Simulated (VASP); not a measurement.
# NaI (F-43m) in VASP: further runs, part 2 of 2

VASP 6.6.1.

### 3 G0W0 quasiparticle levels, PBE

Input file POSCAR:

```
NaI
1.0
    0.0000000000      3.5431917333      3.5431917333
    3.5431917333      0.0000000000      3.5431917333
    3.5431917333      3.5431917333      0.0000000000
Na I
1 1
Direct
    0.0000000000      0.0000000000      0.0000000000
    0.2500000000      0.2500000000      0.2500000000
```

Input file INCAR.step1:

```
ALGO = Normal
EDIFF = 1E-8
ENCUT = 500
GGA = PE
ISMEAR = 0
LASPH = T
LCHARG = F
LREAL = F
LWAVE = T
NELM = 80
PREC = Accurate
SIGMA = 0.01
```

Input file INCAR.step2:

```
ALGO = Exact
EDIFF = 1E-8
ENCUT = 500
GGA = PE
ISMEAR = 0
ISTART = 1
LASPH = T
LCHARG = F
LOPTICS = T
LREAL = F
LWAVE = T
NBANDS = 954
NELM = 1
PREC = Accurate
SIGMA = 0.01
```

Input file INCAR.step3:

```
ALGO = EVGW0
EDIFF = 1E-8
ENCUT = 500
ENCUTGW = 200
GGA = PE
ISMEAR = 0
ISTART = 1
LASPH = T
LCHARG = F
LREAL = F
LWAVE = F
NBANDS = 954
NBANDSGW = 16
NELMGW = 1
NOMEGA = 96
OMEGAMAX = 30
PREC = Accurate
PRECFOCK = Fast
SIGMA = 0.01
```

Input file KPOINTS:

```
k-points
0
Gamma
  4 4 4
```

Potentials or basis: VASP PAW PBE potentials, release 64 (Na_sv_GW, I_GW).

Run with:

```bash
$ cat potpaw_PBE.64/Na_sv_GW/POTCAR potpaw_PBE.64/I_GW/POTCAR > POTCAR
$ cp INCAR.step1 INCAR
$ mpirun -np 1 vasp_std > vasp.out
$ cp INCAR.step2 INCAR
$ mpirun -np 1 vasp_std > vasp.out
$ cp INCAR.step3 INCAR
$ mpirun -np 1 vasp_std > vasp.out
```

OUTCAR:

```text
EDIFF = 1E-8
   ENCUT = 500
   ENCUTGW = 200
   GGA = PE
   ISMEAR = 0
   ISTART = 1
   LASPH = T
   LREAL = F
   NELMGW = 1
   PREC = Accurate
   PRECFOCK = Fast

 ion  position               nearest neighbor table
   1  0.000  0.000  0.000-   2 3.07   2 3.07   2 3.07   2 3.07
   2  0.250  0.250  0.250-   1 3.07   1 3.07   1 3.07   1 3.07

  LATTYP: Found a face centered cubic cell.
 ALAT       =     7.0863834666

  Lattice vectors:

 A1 = (   0.0000000000,   3.5431917333,   3.5431917333)
 A2 = (   3.5431917333,   0.0000000000,   3.5431917333)
 A3 = (   3.5431917333,   3.5431917333,   0.0000000000)

Analysis of symmetry for initial positions (statically):
=====================================================================
 Subroutine PRICEL returns:
 Original cell was already a primitive cell.

 Routine SETGRP: Setting up the symmetry group for a
 face centered cubic supercell.

 Subroutine GETGRP returns: Found 24 space group operations
 (whereof 24 operations were pure point group operations)
 out of a pool of 48 trial point group operations.

The static configuration has the point symmetry T_d .

Analysis of symmetry for dynamics (positions and initial velocities):
=====================================================================
 Subroutine PRICEL returns:
 Original cell was already a primitive cell.

 Routine SETGRP: Setting up the symmetry group for a
 face centered cubic supercell.

 Subroutine GETGRP returns: Found 24 space group operations
 (whereof 24 operations were pure point group operations)
 out of a pool of 48 trial point group operations.

The dynamic configuration has the point symmetry T_d .

 Subroutine INISYM returns: Found 24 space group operations
 (whereof 24 operations are pure point group operations),
[... 78 lines left out ...]
   NELM   =     60;   NELMIN=  2; NELMDL=  0     # of ELM steps
   EDIFF  = 0.1E-07   stopping-criterion for ELM
   LREAL  =      F    real-space projection
   EDIFFG = 0.1E-06   stopping-criterion for IOM
   NSW    =      0    number of steps for IOM
   IBRION =     -1    ionic relax: 0-MD 1-quasi-New 2-CG
   NFREE  =      0    steps in history (QN), initial steepest desc. (CG)
   ISIF   =      0    stress and relaxation
   ISYM   =      3    0-nonsym 1-usesym 2-fastsym
   POTIM  = 0.5000    time-step for ionic-motion
   TEBEG  =    0.0;   TEEND  =   0.0 temperature during run
   PSTRESS=    0.0 pullay stress
   NELECT =      16.0000    total number of electrons
   NUPDOWN=      -1.0000    fix difference up-down
   EMIN   =  10.00;   EMAX   =-10.00  energy-range for DOS
   EFERMI =   0.00;   METHOD = LEGACY
   ISMEAR =     0;   SIGMA  =   0.01  broadening in eV -4-tet -1-fermi 0-gaus
   EFERMI_NEDOS =   21; number of points for ismear=-14 and -15
   IALGO  =     38    algorithm
   IMIX   =      4    mixing-type and parameters
     AMIX     =   0.40;   BMIX     =  1.00
     AMIX_MAG =   1.60;   BMIX_MAG =  1.00
  volume/ion in A,a.u.               =      44.48       300.18
  Fermi-wavevector in a.u.,A,eV,Ry     =   0.924081  1.746260 11.618371  0.853926
  Thomas-Fermi vector in A             =   2.049788
   LORBIT       =      0    0 simple, 1 ext, 2 COOP (PROOUT), +10 PAW based schemes
   GGA     = PE    functional components
   LHFCALC =     T    Hartree Fock is set to
   PRECFOCK=fast      Normal, Fast or Accurate (Low or Medium for compatibility)
   ENCUT4O =  -1.0   cutoff for four orbital integrals eV
   NKREDX  =     1    reduce k-point grid by
   NKREDY  =     1    reduce k-point grid by
   NKREDZ  =     1    reduce k-point grid by
   AEXX    =    1.0000 exact exchange contribution
   HFSCREEN=    0.0000 screening length (either q_TF or 0.3 A-1)
   HFSCREENC=   0.0000 screening length for correlation (either q_TF or 0.3 A-1)
   ENCUTFOCK=  -1.0 apply spherical cutoff to Coloumb kernel
   IVDW    =     0    specifies the selected vdW correction
   LEPSILON=     F    determine dielectric tensor
   LRPA    =     F    only Hartree local field effects (RPA)
   LRPAFORCE           =     F    calculate RPA forces
   ENCUTGW             = 200.0    cutoff for response function in eV
   ENCUTGWSOFT         = 160.0    soft cutoff for Coulomb kernel in GW response function in eV
   ENCUTLF             =  -1.0    cutoff for local field effects
   NELMGW              =     1    number of iterations in solving QP/BSE equation
   NELMHF              =     1    number of iterations in the inner HF iteration
   NKREDLFX            =     1    NKREDLFY  =   1   NKREDLFZ  =   1
 non-spin polarized calculation
 Gauss-broadening in eV      SIGMA  =   0.01
  energy-cutoff  :      500.00
  volume of cell :       88.96
 maximum number of plane-waves:      2276
 NGX is ok and might be reduce to    40
   NGX = 19   NGY = 19   NGZ = 19
 maximum number of plane-waves:       588

 QP shifts <psi_nk| G(iteration)W_0 |psi_nk>: iteration 1
 for sc-GW calculations column KS-energies equals QP-energies in previous step
 and V_xc(KS)=  KS-energies - (<T + V_ion + V_H > + <T+V_H+V_ion>^1  + <V_x>^1)

 k-point   1 :       0.0000    0.0000    0.0000
  band No.  KS-energies  QP-energies   sigma(KS)   V_xc(KS)     V^pw_x(r,r')   Z            occupation Imag(sigma)

      1     -51.2744     -59.6295     -40.2495     -29.2787     -49.1393       0.7616       2.0000       0.3822
      2     -23.2165     -28.5294     -35.2117     -28.3044     -41.3341       0.7692       2.0000       0.1236
      3     -23.2165     -28.5294     -35.2117     -28.3044     -41.3341       0.7692       2.0000       0.1236
      4     -23.2165     -28.5294     -35.2117     -28.3044     -41.3341       0.7692       2.0000       0.1236
      5     -11.5634     -13.2298     -14.2772     -12.1030     -18.9767       0.7664       2.0000       1.3481
      6      -1.1311      -3.0571     -13.4257     -10.9849     -14.1775       0.7891       2.0000       0.0648
[... 135 lines left out ...]
      2     -23.2180     -28.4574     -35.2042     -28.2976     -41.3262       0.7586       2.0000       0.1257
      3     -23.2180     -28.4574     -35.2042     -28.2976     -41.3262       0.7586       2.0000       0.1257
      4     -23.2180     -28.4574     -35.2042     -28.2976     -41.3262       0.7586       2.0000       0.1257
      5     -11.3927     -13.1349     -14.4622     -12.3338     -19.0917       0.8186       2.0000       1.3294
      6      -1.9945      -3.9701     -12.6482     -10.1163     -13.6059       0.7803       2.0000       0.0790
[... 8 lines left out ...]
     15      10.7345      11.7954      -7.5088      -8.8604      -3.7365       0.7849       0.0000      -0.1778
     16      10.7619      11.7278      -6.5970      -7.8129      -2.9115       0.7944       0.0000      -0.2093
```

OUTCAR.step1:

```text
EDIFF = 1E-8
   ENCUT = 500
   GGA = PE
   ISMEAR = 0
   LASPH = T
[... 322 lines left out ...]
 -----------------------------------------------------------------------------------
      0.00000      0.00000      0.00000        -0.000000     -0.000000     -0.000000
      1.77160      1.77160      1.77160         0.000000      0.000000      0.000000
 -----------------------------------------------------------------------------------
    total drift:                               -0.000000     -0.000000     -0.000000

  FREE ENERGIE OF THE ION-ELECTRON SYSTEM (eV)
  ---------------------------------------------------
  free  energy   TOTEN  =        -7.3731231710 eV

  energy  without entropy=       -7.3731231710  energy(sigma->0) =       -7.37312317
```

OUTCAR.step2:

```text
EDIFF = 1E-8
   ENCUT = 500
   GGA = PE
   ISMEAR = 0
[... 721 lines left out ...]
  --------------------------------------------------------------------------------------------------------------
     0.00000     2.95902     2.95902     2.95902    -0.00000    -0.00000    -0.00000
     3.95191     3.93056     3.93056     3.93056    -0.00000    -0.00000    -0.00000
     7.90382     1.65760     1.65760     1.65760    -0.00000     0.00000    -0.00000
    11.85573     0.64183     0.64183     0.64183     0.00000    -0.00000     0.00000
    15.80764     0.36845     0.36845     0.36845     0.00000     0.00000    -0.00000
    19.75955     0.64462     0.64462     0.64462     0.00000     0.00000     0.00000
[... 92 lines left out ...]
   387.28710     0.99824     0.99824     0.99824     0.00000     0.00000     0.00000
   391.23901     0.99828     0.99828     0.99828     0.00000     0.00000     0.00000
```

Wall time 49 min (1 thread of Intel Xeon 8259CL, shared host); peak memory 3.5 GiB.

Results:

| Property | Result |
| --- | --- |
| Quasiparticle gap | 6.26 eV |
| Least direct quasiparticle gap | 6.26 eV |
| Band gap of the starting levels on the mesh | 3.82 eV |
| Least direct gap of the starting levels on the mesh | 3.82 eV |

Caveat: the k points lie up to 0.38 Å⁻¹ apart; bands, screening cutoff and mesh are small and nothing is extrapolated, so the quasiparticle values aren't converged; the structure was generated, so it needn't be the stable form of NaI; spin-orbit coupling is left out, which moves the levels of the heavy elements.

### 4 G0W0 quasiparticle levels, PBE

POSCAR is that of step 3.

Input file INCAR.step1:

```
  ALGO = Normal
  EDIFF = 1E-8
  ENCUT = 500
  GGA = PE
  ISMEAR = 0
  LASPH = True
  LCHARG = False
  LREAL = False
  LWAVE = True
  NELM = 80
  PREC = Accurate
  SIGMA = 0.01
```

Input file INCAR.step2:

```
  ALGO = Exact
  EDIFF = 1E-8
  ENCUT = 500
  GGA = PE
  ISMEAR = 0
  ISTART = 1
  LASPH = True
  LCHARG = False
  LOPTICS = True
  LREAL = False
  LWAVE = True
  NBANDS = 210
  NELM = 1
  PREC = Accurate
  SIGMA = 0.01
```

Input file INCAR.step3:

```
  ALGO = EVGW0
  EDIFF = 1E-8
  ENCUT = 500
  ENCUTGW = 100.0
  GGA = PE
  ISMEAR = 0
  ISTART = 1
  LASPH = True
  LCHARG = False
  LREAL = False
  LWAVE = False
  NBANDS = 210
  NBANDSGW = 16
  NELMGW = 1
  NOMEGA = 96
  OMEGAMAX = 20
  PREC = Accurate
  PRECFOCK = Fast
  SIGMA = 0.01
```

KPOINTS is that of step 3.

Potentials or basis: VASP PAW PBE potentials, release 64 (Na_sv_GW, I_GW).

Run with:

```bash
$ cat potpaw_PBE.64/Na_sv_GW/POTCAR potpaw_PBE.64/I_GW/POTCAR > POTCAR
$ cp INCAR.step1 INCAR
$ mpirun -np 1 vasp_std > vasp.out
$ cp INCAR.step2 INCAR
$ mpirun -np 1 vasp_std > vasp.out
$ cp INCAR.step3 INCAR
$ mpirun -np 1 vasp_std > vasp.out
```

OUTCAR:

```text
EDIFF = 1E-8
   ENCUT = 500
   ENCUTGW = 100.0
   GGA = PE
   ISMEAR = 0
   ISTART = 1
   LASPH = True
   LREAL = False
   NELMGW = 1
   PREC = Accurate
   PRECFOCK = Fast

 ion  position               nearest neighbor table
   1  0.000  0.000  0.000-   2 3.07   2 3.07   2 3.07   2 3.07
   2  0.250  0.250  0.250-   1 3.07   1 3.07   1 3.07   1 3.07

  LATTYP: Found a face centered cubic cell.
 ALAT       =     7.0863834666

  Lattice vectors:

 A1 = (   0.0000000000,   3.5431917333,   3.5431917333)
 A2 = (   3.5431917333,   0.0000000000,   3.5431917333)
 A3 = (   3.5431917333,   3.5431917333,   0.0000000000)

Analysis of symmetry for initial positions (statically):
=====================================================================
 Subroutine PRICEL returns:
 Original cell was already a primitive cell.

 Routine SETGRP: Setting up the symmetry group for a
 face centered cubic supercell.

 Subroutine GETGRP returns: Found 24 space group operations
 (whereof 24 operations were pure point group operations)
 out of a pool of 48 trial point group operations.

The static configuration has the point symmetry T_d .

Analysis of symmetry for dynamics (positions and initial velocities):
=====================================================================
 Subroutine PRICEL returns:
 Original cell was already a primitive cell.

 Routine SETGRP: Setting up the symmetry group for a
 face centered cubic supercell.

 Subroutine GETGRP returns: Found 24 space group operations
 (whereof 24 operations were pure point group operations)
 out of a pool of 48 trial point group operations.

The dynamic configuration has the point symmetry T_d .

 Subroutine INISYM returns: Found 24 space group operations
 (whereof 24 operations are pure point group operations),
[... 78 lines left out ...]
   NELM   =     60;   NELMIN=  2; NELMDL=  0     # of ELM steps
   EDIFF  = 0.1E-07   stopping-criterion for ELM
   LREAL  =      F    real-space projection
   EDIFFG = 0.1E-06   stopping-criterion for IOM
   NSW    =      0    number of steps for IOM
   IBRION =     -1    ionic relax: 0-MD 1-quasi-New 2-CG
   NFREE  =      0    steps in history (QN), initial steepest desc. (CG)
   ISIF   =      0    stress and relaxation
   ISYM   =      3    0-nonsym 1-usesym 2-fastsym
   POTIM  = 0.5000    time-step for ionic-motion
   TEBEG  =    0.0;   TEEND  =   0.0 temperature during run
   PSTRESS=    0.0 pullay stress
   NELECT =      16.0000    total number of electrons
   NUPDOWN=      -1.0000    fix difference up-down
   EMIN   =  10.00;   EMAX   =-10.00  energy-range for DOS
   EFERMI =   0.00;   METHOD = LEGACY
   ISMEAR =     0;   SIGMA  =   0.01  broadening in eV -4-tet -1-fermi 0-gaus
   EFERMI_NEDOS =   21; number of points for ismear=-14 and -15
   IALGO  =     38    algorithm
   IMIX   =      4    mixing-type and parameters
     AMIX     =   0.40;   BMIX     =  1.00
     AMIX_MAG =   1.60;   BMIX_MAG =  1.00
  volume/ion in A,a.u.               =      44.48       300.18
  Fermi-wavevector in a.u.,A,eV,Ry     =   0.924081  1.746260 11.618371  0.853926
  Thomas-Fermi vector in A             =   2.049788
   LORBIT       =      0    0 simple, 1 ext, 2 COOP (PROOUT), +10 PAW based schemes
   GGA     = PE    functional components
   LHFCALC =     T    Hartree Fock is set to
   PRECFOCK=fast      Normal, Fast or Accurate (Low or Medium for compatibility)
   ENCUT4O =  -1.0   cutoff for four orbital integrals eV
   NKREDX  =     1    reduce k-point grid by
   NKREDY  =     1    reduce k-point grid by
   NKREDZ  =     1    reduce k-point grid by
   AEXX    =    1.0000 exact exchange contribution
   HFSCREEN=    0.0000 screening length (either q_TF or 0.3 A-1)
   HFSCREENC=   0.0000 screening length for correlation (either q_TF or 0.3 A-1)
   ENCUTFOCK=  -1.0 apply spherical cutoff to Coloumb kernel
   IVDW    =     0    specifies the selected vdW correction
   LEPSILON=     F    determine dielectric tensor
   LRPA    =     F    only Hartree local field effects (RPA)
   LRPAFORCE           =     F    calculate RPA forces
   ENCUTGW             = 100.0    cutoff for response function in eV
   ENCUTGWSOFT         =  80.0    soft cutoff for Coulomb kernel in GW response function in eV
   ENCUTLF             =  -1.0    cutoff for local field effects
   NELMGW              =     1    number of iterations in solving QP/BSE equation
   NELMHF              =     1    number of iterations in the inner HF iteration
   NKREDLFX            =     1    NKREDLFY  =   1   NKREDLFZ  =   1
 non-spin polarized calculation
 Gauss-broadening in eV      SIGMA  =   0.01
  energy-cutoff  :      500.00
  volume of cell :       88.96
 maximum number of plane-waves:      2276
 NGX is ok and might be reduce to    40
   NGX = 19   NGY = 19   NGZ = 19
 maximum number of plane-waves:       210
 NGX is ok and might be reduce to    18

 QP shifts <psi_nk| G(iteration)W_0 |psi_nk>: iteration 1
 for sc-GW calculations column KS-energies equals QP-energies in previous step
 and V_xc(KS)=  KS-energies - (<T + V_ion + V_H > + <T+V_H+V_ion>^1  + <V_x>^1)

 k-point   1 :       0.0000    0.0000    0.0000
  band No.  KS-energies  QP-energies   sigma(KS)   V_xc(KS)     V^pw_x(r,r')   Z            occupation Imag(sigma)

      1     -51.2744     -61.1185     -42.2197     -29.2787     -49.1393       0.7607       2.0000       0.2384
      2     -23.2165     -29.1050     -35.8841     -28.3044     -41.3341       0.7769       2.0000       0.0645
      3     -23.2165     -29.1050     -35.8841     -28.3044     -41.3341       0.7769       2.0000       0.0645
      4     -23.2165     -29.1050     -35.8841     -28.3044     -41.3341       0.7769       2.0000       0.0645
      5     -11.5634     -12.9097     -13.7591     -12.1030     -18.9767       0.8129       2.0000       1.3334
      6      -1.1311      -2.8128     -13.1126     -10.9849     -14.1775       0.7904       2.0000       0.0370
[... 135 lines left out ...]
      2     -23.2180     -29.0521     -35.8765     -28.2976     -41.3262       0.7698       2.0000       0.0666
      3     -23.2180     -29.0521     -35.8765     -28.2976     -41.3262       0.7698       2.0000       0.0666
      4     -23.2180     -29.0521     -35.8765     -28.2976     -41.3262       0.7698       2.0000       0.0666
      5     -11.3927     -12.8497     -13.9031     -12.3338     -19.0917       0.9285       2.0000       1.3523
      6      -1.9945      -3.7768     -12.3979     -10.1163     -13.6059       0.7812       2.0000       0.0454
[... 8 lines left out ...]
     15      10.7345      11.8883      -7.3793      -8.8604      -3.7365       0.7790       0.0000      -0.1335
     16      10.7619      11.8191      -6.4794      -7.8129      -2.9115       0.7928       0.0000      -0.1642
```

OUTCAR.step2:

```text
EDIFF = 1E-8
   ENCUT = 500
   GGA = PE
   ISMEAR = 0
[... 721 lines left out ...]
  --------------------------------------------------------------------------------------------------------------
     0.00000     2.97066     2.97066     2.97066    -0.00000    -0.00000     0.00000
     1.81475     3.12637     3.12637     3.12637    -0.00000    -0.00000     0.00000
     3.62951     4.19687     4.19687     4.19687    -0.00000    -0.00000     0.00000
     5.44426     5.08609     5.08609     5.08609    -0.00000    -0.00000     0.00000
     7.25901     1.09521     1.09521     1.09521     0.00000     0.00000    -0.00000
     9.07377    -0.96104    -0.96104    -0.96104     0.00000    -0.00000     0.00000
[... 92 lines left out ...]
   177.84585     0.99238     0.99238     0.99238     0.00000     0.00000    -0.00000
   179.66061     0.99255     0.99255     0.99255     0.00000     0.00000    -0.00000
```

Run time: 12 min. Hardware: 1 thread of Intel Xeon 6975P-C (Granite Rapids), shared host; peak memory 1.2 GiB.

What came out:

```
Quasiparticle gap                                   : 6.09 eV
Least direct quasiparticle gap                      : 6.09 eV
Band gap of the starting levels on the mesh         : 3.82 eV
Least direct gap of the starting levels on the mesh : 3.82 eV
```

Caveat: the k points lie up to 0.38 Å⁻¹ apart; bands, screening cutoff and mesh are small and nothing is extrapolated, so the quasiparticle values aren't converged; the structure was generated, so it needn't be the stable form of NaI; spin-orbit coupling is left out, which moves the levels of the heavy elements.
